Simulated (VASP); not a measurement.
# Al2Pt (P-62m) in VASP: relaxation of cell and atoms with PBE

Aim: the relaxation of cell and atoms of Al2Pt with PBE.

Program: VASP 6.6.1. These are calculated values, not measurements. Logs are shortened: lines on timing, memory, paths and dates and some standing lists are left out, and cuts for length are marked.

**1. The cell of the first run**

The structure is hexagonal, space group P-62m (No. 189). Conventional cell: a = 4.246 Å, b = 4.246 Å, c = 6.808 Å, α = 90.00°, β = 90.00°, γ = 120.00°. Al (site symmetry -62m) has 3 Al at 1.59 Å and 2 Pt at 1.90 Å within 2.1 Å. Within 2.1 Å of Al (site symmetry m2m) lie 1 Al at 1.59 Å. Within 2.5 Å of Pt (site symmetry 3m) lie 4 Al at 1.90 to 2.47 Å.

The cell was generated, and may not be a known phase.

**2. Relaxation of cell and atoms, PBE**

File INCAR:

```
PREC = Accurate ; ENCUT = 500
EDIFF = 1E-7 ; ISMEAR = 0
SIGMA = 0.2 ; LREAL = F
LASPH = T ; NELM = 120
ALGO = Normal ; ISIF = 3
LWAVE = F ; LCHARG = F
GGA = PE ; IBRION = 2
NSW = 36 ; EDIFFG = -0.08
GGA_COMPAT = F ; NELMIN = 4
```

File KPOINTS:

```
Automatic mesh
0
Gamma
  4 4 3
```

File POSCAR:

```
Al2Pt
1.0
    4.2464366500      0.0000000000      0.0000000000
   -2.1232183200      3.6775220100      0.0000000000
    0.0000000000      0.0000000000      6.8082970300
Al Pt
4 2
Direct
    0.0000000000      0.0000000000      0.5000000000
    0.3735847400      0.0000000000      0.5000000000
    0.0000000000      0.3735847400      0.5000000000
    0.6264152600      0.6264152600      0.5000000000
    0.0000000000      0.0000000000      0.7786173600
    0.0000000000      0.0000000000      0.2213826400
```

Potentials or basis: VASP PAW PBE potentials, release 64 (Al, Pt).

On the command line:

```
> cat potpaw_PBE.64/Al/POTCAR potpaw_PBE.64/Pt/POTCAR > POTCAR
> mpirun -np 1 vasp_std > vasp.out
```

OUTCAR:

```text
PREC = Accurate
   ENCUT = 500
   EDIFF = 1E-7
   ISMEAR = 0
   LREAL = F
   LASPH = T
   NELM = 120
   ISIF = 3
   GGA = PE
   IBRION = 2
   NSW = 36
   EDIFFG = -0.08
   NELMIN = 4

 ion  position               nearest neighbor table
   1  0.000  0.000  0.500-   3 1.59   4 1.59   2 1.59   5 1.90   6 1.90   3 2.66   4 2.66   2 2.66

   2  0.374  0.000  0.500-   1 1.59   4 2.32   4 2.32   3 2.32   3 2.32   6 2.47   5 2.47   1 2.66
                             3 2.75   4 2.75   5 3.27   6 3.27
   3  0.000  0.374  0.500-   1 1.59   2 2.32   4 2.32   2 2.32   4 2.32   6 2.47   5 2.47   1 2.66
                             4 2.75   2 2.75   6 3.27   5 3.27
   4  0.626  0.626  0.500-   1 1.59   2 2.32   2 2.32   3 2.32   3 2.32   5 2.47   6 2.47   1 2.66
                             3 2.75   2 2.75   5 3.27   6 3.27
   5  0.000  0.000  0.779-   1 1.90   3 2.47   4 2.47   2 2.47   6 3.01   3 3.27   4 3.27   2 3.27

   6  0.000  0.000  0.221-   1 1.90   3 2.47   4 2.47   2 2.47   5 3.01   3 3.27   4 3.27   2 3.27

 -----------------------------------------------------------------------------
|                                                                             |
|           W    W    AA    RRRRR   N    N  II  N    N   GGGG   !!!           |
|           W    W   A  A   R    R  NN   N  II  NN   N  G    G  !!!           |
|           W    W  A    A  R    R  N N  N  II  N N  N  G       !!!           |
|           W WW W  AAAAAA  RRRRR   N  N N  II  N  N N  G  GGG   !            |
|           WW  WW  A    A  R   R   N   NN  II  N   NN  G    G                |
|           W    W  A    A  R    R  N    N  II  N    N   GGGG   !!!           |
|                                                                             |
|     The distance between some ions is very small. Please check the          |
|     nearest-neighbor list in the OUTCAR file.                               |
|     I HOPE YOU KNOW WHAT YOU ARE DOING!                                     |
|                                                                             |
 -----------------------------------------------------------------------------

  LATTYP: Found a hexagonal cell.
 ALAT       =     4.2464366500
 C/A-ratio  =     1.6032965027

  Lattice vectors:

 A1 = (   4.2464366500,   0.0000000000,   0.0000000000)
 A2 = (  -2.1232183200,   3.6775220100,   0.0000000000)
 A3 = (   0.0000000000,   0.0000000000,   6.8082970300)

Analysis of symmetry for initial positions (statically):
=====================================================================
 Subroutine PRICEL returns:
 Original cell was already a primitive cell.

 Routine SETGRP: Setting up the symmetry group for a
 hexagonal supercell.

 Subroutine GETGRP returns: Found 12 space group operations
 (whereof 12 operations were pure point group operations)
 out of a pool of 24 trial point group operations.

The static configuration has the point symmetry D_3h.

Analysis of symmetry for dynamics (positions and initial velocities):
=====================================================================
 Subroutine PRICEL returns:
 Original cell was already a primitive cell.

 Routine SETGRP: Setting up the symmetry group for a
 hexagonal supercell.

 Subroutine GETGRP returns: Found 12 space group operations
 (whereof 12 operations were pure point group operations)
 out of a pool of 24 trial point group operations.

The dynamic configuration has the point symmetry D_3h.

 Subroutine INISYM returns: Found 12 space group operations
 (whereof 12 operations are pure point group operations),
 and found     1 'primitive' translations

----------------------------------------------------------------------------------------

                                     Primitive cell

  volume of cell :     106.3208

  direct lattice vectors                    reciprocal lattice vectors
     4.246436650  0.000000000  0.000000000     0.235491562  0.135961117  0.000000000
    -2.123218320  3.677522010  0.000000000     0.000000000  0.271922234  0.000000000
     0.000000000  0.000000000  6.808297030     0.000000000  0.000000000  0.146879608

  length of vectors
     4.246436650  4.246436644  6.808297030     0.271922233  0.271922234  0.146879608

  position of ions in fractional coordinates (direct lattice)
     0.000000000  0.000000000  0.500000000
     0.373584740  0.000000000  0.500000000
     0.000000000  0.373584740  0.500000000
     0.626415260  0.626415260  0.500000000
     0.000000000  0.000000000  0.778617360
     0.000000000  0.000000000  0.221382640

  ion indices of the primitive-cell ions
   primitive index   ion index
                 1           1
                 2           2
                 3           3
                 4           4
                 5           5
                 6           6

----------------------------------------------------------------------------------------

 KPOINTS: Automatic mesh

Automatic generation of k-mesh.
 Grid dimensions read from file:
 generate k-points for:    4    4    3

 Generating k-lattice:

  Cartesian coordinates                     Fractional coordinates (reciprocal lattice)
     0.058872891  0.033990279  0.000000000     0.250000000  0.000000000  0.000000000
     0.000000000  0.067980558  0.000000000     0.000000000  0.250000000  0.000000000
     0.000000000  0.000000000  0.048959869     0.000000000  0.000000000  0.333333333

  Length of vectors
     0.067980558  0.067980558  0.048959869

  Shift w.r.t. Gamma in fractional coordinates (k-lattice)
     0.000000000  0.000000000  0.000000000

 Subroutine IBZKPT returns following result:
 ===========================================

 Found      8 irreducible k-points:

 Following reciprocal coordinates:
            Coordinates               Weight
  0.000000  0.000000  0.000000      1.000000
  0.250000 -0.000000  0.000000      6.000000
  0.500000 -0.000000  0.000000      3.000000
  0.250000  0.250000  0.000000      6.000000
  0.000000  0.000000  0.333333      2.000000
  0.250000 -0.000000  0.333333     12.000000
  0.500000 -0.000000  0.333333      6.000000
  0.250000  0.250000  0.333333     12.000000
   k-points           NKPTS =      8   k-points in BZ     NKDIM =      8   number of bands    NBANDS=     20
   number of dos      NEDOS =    301   number of ions     NIONS =      6
   total plane-waves  NPLWV =  51200
   dimension x,y,z NGX =    32 NGY =   32 NGZ =   50
   dimension x,y,z NGXF=    64 NGYF=   64 NGZF=  100
   ions per type =               4   2
   NGX,Y,Z   is equivalent  to a cutoff of  12.53, 12.53, 12.21 a.u.
   NGXF,Y,Z  is equivalent  to a cutoff of  25.06, 25.06, 24.42 a.u.
 SYSTEM =  unknown system
   PREC   = accura    normal or accurate (medium, high low for compatibility)
   ISTART =      0    job   : 0-new  1-cont  2-samecut
   ICHARG =      2    charge: 1-file 2-atom 10-const
   ISPIN  =      1    spin polarized calculation?
   LNONCOLLINEAR =      F non collinear calculations
   LSORBIT =      F    spin-orbit coupling
   LASPH  =      T    aspherical Exc in radial PAW
   ENCUT  =  500.0 eV  36.75 Ry    6.06 a.u.   7.74  7.74 12.41*2*pi/ulx,y,z
   NELM   =    120;   NELMIN=  4; NELMDL= -5     # of ELM steps
   EDIFF  = 0.1E-06   stopping-criterion for ELM
   LREAL  =      F    real-space projection
   EDIFFG = -.8E-01   stopping-criterion for IOM
   NSW    =     36    number of steps for IOM
   IBRION =      2    ionic relax: 0-MD 1-quasi-New 2-CG
   NFREE  =      1    steps in history (QN), initial steepest desc. (CG)
   ISIF   =      3    stress and relaxation
   ISYM   =      2    0-nonsym 1-usesym 2-fastsym
   POTIM  = 0.5000    time-step for ionic-motion
   TEBEG  =    0.0;   TEEND  =   0.0 temperature during run
   PSTRESS=    0.0 pullay stress
   NELECT =      32.0000    total number of electrons
   NUPDOWN=      -1.0000    fix difference up-down
   EMIN   =  10.00;   EMAX   =-10.00  energy-range for DOS
   EFERMI =   0.00;   METHOD = LEGACY
   ISMEAR =     0;   SIGMA  =   0.20  broadening in eV -4-tet -1-fermi 0-gaus
   EFERMI_NEDOS =   21; number of points for ismear=-14 and -15
   IALGO  =     38    algorithm
   IMIX   =      4    mixing-type and parameters
     AMIX     =   0.40;   BMIX     =  1.00
     AMIX_MAG =   1.60;   BMIX_MAG =  1.00
  volume/ion in A,a.u.               =      17.72       119.58
  Fermi-wavevector in a.u.,A,eV,Ry     =   1.097115  2.073246 16.376796  1.203661
  Thomas-Fermi vector in A             =   2.233469
   LORBIT       =      0    0 simple, 1 ext, 2 COOP (PROOUT), +10 PAW based schemes
   GGA     = PE    functional components
   LHFCALC =     F    Hartree Fock is set to
   AEXX    =    0.0000 exact exchange contribution
   IVDW    =     0    specifies the selected vdW correction
   LEPSILON=     F    determine dielectric tensor
   LRPA    =     F    only Hartree local field effects (RPA)
 conjugate gradient relaxation of ions
 non-spin polarized calculation
 Gauss-broadening in eV      SIGMA  =   0.20
  energy-cutoff  :      500.00
  volume of cell :      106.32
 maximum number of plane-waves:      2711
 NGX is ok and might be reduce to    32

--------------------------------------- Ionic step        1  -------------------------------------------

 number of electron      31.9999999 magnetization

 Free energy of the ion-electron system (eV)
  ---------------------------------------------------
  ext. energy  EPLUGINS =         0.00000000
  ---------------------------------------------------
  free energy    TOTEN  =         5.94469483 eV

  energy without entropy =        5.99709306  energy(sigma->0) =        5.97089394

------------------------ aborting loop because EDIFF is reached ----------------------------------------

  FORCE on cell =-STRESS in cart. coord.  units (eV):
  Direction    XX          YY          ZZ          XY          YZ          ZX
  --------------------------------------------------------------------------------------
  -------------------------------------------------------------------------------------
  Total       77.9609358     77.9609356     39.5613749      0.0000001      0.0000000      0.0000000
  in kB     1174.8142366   1174.8142337    596.1609625      0.0000016      0.0000000      0.0000000
  external PRESSURE =     981.9298109 kB  Pullay stress =       0.0000000 kB
[... 101 lines left out ...]
  FREE ENERGIE OF THE ION-ELECTRON SYSTEM (eV)
  ---------------------------------------------------
  free  energy   TOTEN  =       -15.8729271483 eV

  energy  without entropy=      -15.5821577481  energy(sigma->0) =      -15.72754245

 E-fermi :  -0.7305     XC(G=0):  -5.9190

 val. band max:       -0.7431933678   @ k =   0.2500   0.2500   0.3333
 cond. band min:      -0.7208027606   @ k =   0.0000   0.0000   0.3333
 fundamental gap:      0.0223906072
 Fermi energy:        -0.7305022168

 k-point     1 :       0.0000    0.0000    0.0000
  band No.  band energies     occupation
      1      -7.6300      2.00000
      2      -4.2148      2.00000
      3      -4.0509      2.00000
      4      -4.0509      2.00000
      5      -2.7922      2.00000
      6      -2.5198      2.00000
[... 12 lines left out ...]
     19      -0.9784      1.92044
[... 145 lines left out ...]
      4      -4.1988      2.00000
      5      -2.5922      2.00000
      6      -2.5905      2.00000
[... 12 lines left out ...]
     19       0.3030      0.00000
     20       0.7478      0.00000

 E-fermi :   3.7152     XC(G=0):  -8.6866

 val. band max:        3.7141210242   @ k =   0.2500   0.2500   0.3333
 cond. band min:       3.9010844265   @ k =   0.0000   0.0000   0.3333
 fundamental gap:      0.1869634023
 Fermi energy:         3.7152322238

 k-point     1 :       0.0000    0.0000    0.0000
  band No.  band energies     occupation
      1      -7.0289      2.00000
      2      -0.6940      2.00000
      3      -0.6580      2.00000
      4      -0.6580      2.00000
      5      -0.6318      2.00000
      6       0.3334      2.00000
[... 12 lines left out ...]
     19       3.5501      1.75697
[... 145 lines left out ...]
      4      -0.8072      2.00000
      5       0.7154      2.00000
      6       0.7416      2.00000
[... 12 lines left out ...]
     19       4.7249      0.00000
     20       7.0024      0.00000

[... ionic steps 4 to 13 ...]

--------------------------------------- Ionic step       14  -------------------------------------------

 number of electron      31.9999993 magnetization

------------------------ aborting loop because EDIFF is reached ----------------------------------------

  FORCE on cell =-STRESS in cart. coord.  units (eV):
  Direction    XX          YY          ZZ          XY          YZ          ZX
  --------------------------------------------------------------------------------------
  -------------------------------------------------------------------------------------
  Total       -0.3947429     -0.3947429      0.3587129     -0.0000000     -0.0000000      0.0000000
  in kB       -3.6336069     -3.6336069      3.3019505     -0.0000000     -0.0000000      0.0000000
  external PRESSURE =      -1.3217544 kB  Pullay stress =       0.0000000 kB
[... 65 lines left out ...]
  energy  without entropy=      -22.3590641784  energy(sigma->0) =      -22.40409910

--------------------------------------- Ionic step       16  -------------------------------------------

 number of electron      31.9999988 magnetization

 Free energy of the ion-electron system (eV)
  ---------------------------------------------------
  ext. energy  EPLUGINS =         0.00000000
  ---------------------------------------------------
  free energy    TOTEN  =       -22.45602221 eV

  energy without entropy =      -22.36279749  energy(sigma->0) =      -22.40940985

 E-fermi :   2.6302     XC(G=0):  -8.0246

 val. band max:        2.5441771759   @ k =   0.2500   0.2500   0.0000
 cond. band min:       2.6818813465   @ k =   0.2500  -0.0000   0.3333
 fundamental gap:      0.1377041706
 Fermi energy:         2.6301507865

 k-point     1 :       0.0000    0.0000    0.0000
  band No.  band energies     occupation
      1      -6.7387      2.00000
      2      -2.2782      2.00000
      3      -1.4120      2.00000
      4      -1.4120      2.00000
      5      -0.7979      2.00000
      6      -0.2426      2.00000
[... 12 lines left out ...]
     19       2.0166      1.99999
[... 193 lines left out ...]
  FREE ENERGIE OF THE ION-ELECTRON SYSTEM (eV)
  ---------------------------------------------------
  free  energy   TOTEN  =       -22.4560222077 eV

  energy  without entropy=      -22.3627974914  energy(sigma->0) =      -22.40940985

 reached required accuracy - stopping structural energy minimisation
```

It took 4.6 min on 1 thread of Intel Xeon 8259CL, shared host; peak memory 0.23 GiB.

Results:

* Free energy: -22.4560 eV
* Relaxed volume: 28.80 Å³/atom
* Relaxed cell: a = 5.325 Å, b = 5.325 Å, c = 7.037 Å, α = 90.00°, β = 90.00°, γ = 120.00°
* Space group after relaxing (to 0.1 Å): P6/mmm (No. 191)
* Energy gained by relaxing: 4733.5 meV/atom
* Ionic steps: 16
* Pressure after relaxing: 0.0 GPa
* Largest force after relaxing: 0.046 eV/Å
* Band gap on the k mesh: zero (bands 16 and 17 overlap by 0.68 eV)

Forces in eV/Å, atoms in the order of the input:
```
Al   0.000  0.000  0.000
Al   0.046  0.000  0.000
Al  -0.023  0.040  0.000
Al  -0.023 -0.040  0.000
Pt   0.000  0.000 -0.005
Pt   0.000  0.000  0.005
```

The path:
| step | energy change (eV) | largest force (eV/Å) | pressure (GPa) | volume (Å³) |
| --- | --- | --- | --- | --- |
| 1 | 0.0000 | 23.4666 | 98.19 | 106.32 |
| 2 | -20.6860 | 1.1319 | -4.28 | 370.90 |
| 3 | -21.8176 | 1.1385 | -4.16 | 339.84 |
| 4 | -22.6727 | 1.0911 | -4.24 | 316.00 |
| 5 | -27.2343 | 1.1791 | -3.37 | 193.08 |
| 6 | -26.6445 | 0.6545 | 11.74 | 145.56 |
| 7 | -27.5142 | 1.0789 | -1.44 | 179.52 |
| 8 | -27.6165 | 0.8795 | 0.93 | 169.07 |
| 9 | -27.6111 | 0.9382 | 0.26 | 171.57 |
| 10 | -28.3094 | 0.7142 | 0.47 | 173.91 |
| 11 | -28.3197 | 0.4948 | 0.25 | 173.76 |
| 12 | -28.3536 | 0.3587 | -0.21 | 174.83 |
| 13 | -28.3615 | 0.3464 | -0.51 | 175.65 |
| 14 | -28.3852 | 0.2253 | -0.13 | 174.06 |
| 15 | -28.3938 | 0.0823 | 0.35 | 172.31 |
| 16 | -28.4007 | 0.0463 | 0.01 | 172.79 |

Final structure:
```
CELL_PARAMETERS angstrom
5.32464 0.00000 0.00000
-2.66232 4.61127 0.00000
0.00000 0.00000 7.03713
ATOMIC_POSITIONS crystal
Al 0.00000 0.00000 0.50000
Al 0.49798 0.00000 0.50000
Al 0.00000 0.49798 0.50000
Al 0.50202 0.50202 0.50000
Pt 0.00000 0.00000 0.81815
Pt 0.00000 0.00000 0.18185
```

Caveat: the k points lie up to 0.34 Å⁻¹ apart in the final cell, too coarse for converged energies and pressures of a metal; the volume moved by over 15 % at a fixed basis, so the end points are rough; spin-orbit coupling is left out, which moves the levels of the heavy elements; the relaxation stopped at a loose force limit of 0.08 eV/Å, so its end isn't a converged minimum.

The gap in the log of VASP goes by the Fermi energy; the results here count the filled bands.